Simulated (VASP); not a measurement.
Pt: single point with r2SCAN

The system is Pt.

```xyz
2
Lattice="0.0000 2.6951 2.6951 2.6951 0.0000 2.6951 2.6951 2.6951 0.0000" Properties=species:S:1:pos:R:3 pbc="T T T"
Pt   -0.5121   -0.8355   -0.8355
Pt    0.5121    0.8355    0.8355
```

This cell differs from its parent crystal: shortest bond scaled by 0.76.

```
Program             : VASP 6.6.1
Task                : single point
Functional          : r2SCAN
Potentials or basis : VASP PAW PBE potentials, release 64 (Pt)
Cutoff              : 550 eV
k mesh              : 10 × 10 × 10
Occupations         : fermi-dirac, width 0.05 eV
Spin                : no spin polarisation
```

```
Pressure               : 85.0 GPa
Largest force          : 33.041 eV/Å
Band gap on the k mesh : zero (bands 10 and 11 overlap by 2.73 eV)
```

Forces on the atoms (eV/Å):
```
Pt  -19.076  19.076  19.076
Pt   19.076 -19.076 -19.076
```

Stress tensor (GPa, compression positive):
```
 85.02 -84.19 -84.19
-84.19  85.02  84.19
-84.19  84.19  85.02
```

Levels at points of the mesh, in eV from the Fermi level:
| k point | band 6 | band 7 | band 8 | band 9 | band 10 | band 11 | band 12 | band 13 | band 14 | band 15 |
| --- | --- | --- | --- | --- | --- | --- | --- | --- | --- | --- |
| (0.00, 0.00, 0.00) | -5.95 | -2.99 | -2.89 | -2.89 | -0.72 | -0.72 | 9.28 | 11.09 | 12.44 | 12.44 |
| (0.50, 0.00, 0.00) | -5.29 | -2.53 | -2.53 | -2.15 | 1.44 | 1.44 | 2.34 | 8.49 | 8.49 | 10.37 |
| (0.00, 0.50, 0.00) | -4.27 | -2.71 | -2.24 | -2.21 | -1.31 | -1.29 | 1.48 | 8.40 | 11.47 | 11.55 |
| (0.50, 0.50, 0.00) | -3.98 | -3.70 | -3.25 | -0.70 | 0.64 | 1.31 | 1.34 | 3.81 | 5.85 | 9.36 |

Wall time 8.4 min on 1 thread of Intel Xeon 8259CL, with other jobs on the host, peak memory 0.22 GiB.

Caveat: the cell differs from its parent crystal (shortest bond scaled by 0.76); atoms lie so close that the PAW spheres overlap strongly, which falsifies energies and pressures; the cell stands under pressure; the PAW data sets were made with another functional, which shifts forces and pressure a little; spin-orbit coupling is left out, which moves the levels of the heavy elements.
